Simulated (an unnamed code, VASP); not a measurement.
# C in VASP and in the unnamed code

```xyz
2
Lattice="0.0000 2.1280 3.3244 1.2294 0.0000 3.3244 1.2294 2.1280 0.0000" Properties=species:S:1:pos:R:3 pbc="T T T"
C     1.2294    0.7095    3.3244
C     1.2294    3.5465    3.3244
```

Alike in both runs: task single point; functional PBEsol; dispersion D3(BJ); k mesh 16 × 16 × 16; occupations gaussian, width 0.03 eV; no spin polarisation.

```csv
,VASP,unnamed code
version,VASP 6.6.1,unnamed code
potentials or method,"VASP PAW PBE potentials, release 64 (C)","scalar-relativistic, plane waves, PAW"
plane-wave cutoff (eV),520,520
valence electrons in the cell,8,8
```

VASP gave:

```
gap on the k mesh at the Fermi level (eV)                     : 0.16
least direct gap on the mesh (eV)                             : 0.19
pressure (GPa)                                                : 0.7
traceless stress, the component that is largest in VASP (GPa) : -0.71
rms of the force components (eV/Å)                            : 0.016
```

**Question.** Estimate the unnamed code's values.

**Answer.** gap on the k mesh at the Fermi level (eV): 0.16; least direct gap on the mesh (eV): 0.19; pressure (GPa): 0.0; traceless stress, the component that is largest in VASP (GPa): 0.11; rms of the force components (eV/Å): 0.016.

VASP's potentials were made for PBE, not for PBEsol, and the unnamed code warns of the same on its side. Atom by atom the forces differ by 0.000 eV/Å (rms over components).

Cost of the runs:

|  | VASP | unnamed code |
| --- | --- | --- |
| wall time | not given | 13 s |
| run on | 1 core | 1 thread |
| processor | virtual AMD Turin | Arm Neoverse N1 |
| launch command | `mpirun -np 1 vasp_std > vasp.out` | `dft run input.yaml --threads 1 --pin off --max-ram 2048MiB --backend cpu --events-out ev --progress --plain --runs-dir out` |

Each run was timed once on a shared host, so it is rough. A time includes anything else that the run computed. The unnamed code was a development build.
